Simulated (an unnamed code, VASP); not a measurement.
Two plane-wave programs on BaSrAl4

INCAR

```
SYSTEM = BaSrAl4
  ALGO = Fast
  EDIFF = 1E-6
  EDIFFG = -0.01
  ENCUT = 600
  GGA = PE
  IBRION = 2
  ISIF = 3
  ISMEAR = 0
  LASPH = .True.
  LCHARG = .False.
  LREAL = .False.
  LWAVE = .False.
  NELM = 60
  NSW = 100
  PREC = Accurate
  SIGMA = 0.1
```

Contents of KPOINTS:

```
k-points
0
Gamma
  8 8 8
  0 0 0
```

File POSCAR:

```
BaSrAl4
1.0
    0.0000000000      4.2025684700      4.2025684700
    4.2025684700      0.0000000000      4.2025684700
    4.2025684700      4.2025684700      0.0000000000
Ba Sr Al
1 1 4
Direct
    0.0000000000      0.0000000000      0.0000000000
    0.7500000000      0.7500000000      0.7500000000
    0.8750711865      0.3749762712      0.3749762712
    0.3749762712      0.3749762712      0.3749762712
    0.3749762712      0.8750711865      0.3749762712
    0.3749762712      0.3749762712      0.8750711865
```

Input for the unnamed code:

```yaml
crystal:
  lattice:
    - [0.0, 4.20256847, 4.20256847]
    - [4.20256847, 0.0, 4.20256847]
    - [4.20256847, 4.20256847, 0.0]
  atoms:
    - { symbol: Ba, position: [0.0, 0.0, 0.0] }
    - { symbol: Sr, position: [0.75, 0.75, 0.75] }
    - { symbol: Al, position: [0.8750711865, 0.3749762712, 0.3749762712] }
    - { symbol: Al, position: [0.3749762712, 0.3749762712, 0.3749762712] }
    - { symbol: Al, position: [0.3749762712, 0.8750711865, 0.3749762712] }
    - { symbol: Al, position: [0.3749762712, 0.3749762712, 0.8750711865] }
basis:
  ecutwfc: 420
kpoints:
  mp_grid: { grid: [8, 8, 8] }
hamiltonian:
  xc: pbe
scf:
  occupations: { method: gaussian, width: 0.1 }
output:
  forces: true
  stress: true
  eigenvalues: true
  write_density: true
  write_potential: true
  elf: true
  volumetric_format: npy
relax:
  adjacent_minimum: "off"
  f_tol: 0.01
  max_steps: 80
  cell: { stress_tol: 0.05 }
```

Change from the starting cell: species swapped into the HfZrV4 type (F-43m, No. 216).

Alike in both runs: task relaxation of cell and atoms; functional PBE; k mesh 8 × 8 × 8; occupations gaussian, width 0.1 eV; no spin polarisation.

|  | VASP | unnamed code |
| --- | --- | --- |
| version | VASP 6.6.1 | unnamed code |
| potentials or method | VASP PAW PBE potentials, release 64 (Ba_sv, Sr_sv, Al) | scalar-relativistic, plane waves, PAW |
| plane-wave cutoff (eV) | 600 | 420 |
| valence electrons in the cell | 32 | 32 |

```csv
,VASP,unnamed code,unnamed code less VASP
"gap on the k mesh at the Fermi level, each at its own relaxed structure (eV)",none,none,-
relaxed volume (Å³/atom),24.88,24.74,-0.139
relaxed length of the cell vector where the two differ most in proportion (Å),5.954,5.943,-0.0111
```

A gap of «none» marks a metal or a gap that the smearing closes.

Neither program's run includes spin-orbit coupling.

Cost of the runs:

- unnamed code: 21 s of wall time on 1 thread of an Intel Xeon Platinum 8375C (Ice Lake), started by `dft run input.yaml --threads 1 --pin off --max-ram 2048MiB --backend cpu --events-out ev --progress --plain --runs-dir out`.

Each time is that of a single run on a shared host, so it is rough. The unnamed code's time covers its whole relaxation, of 2 steps. The unnamed code was a development build. These times show the scale of the cost.
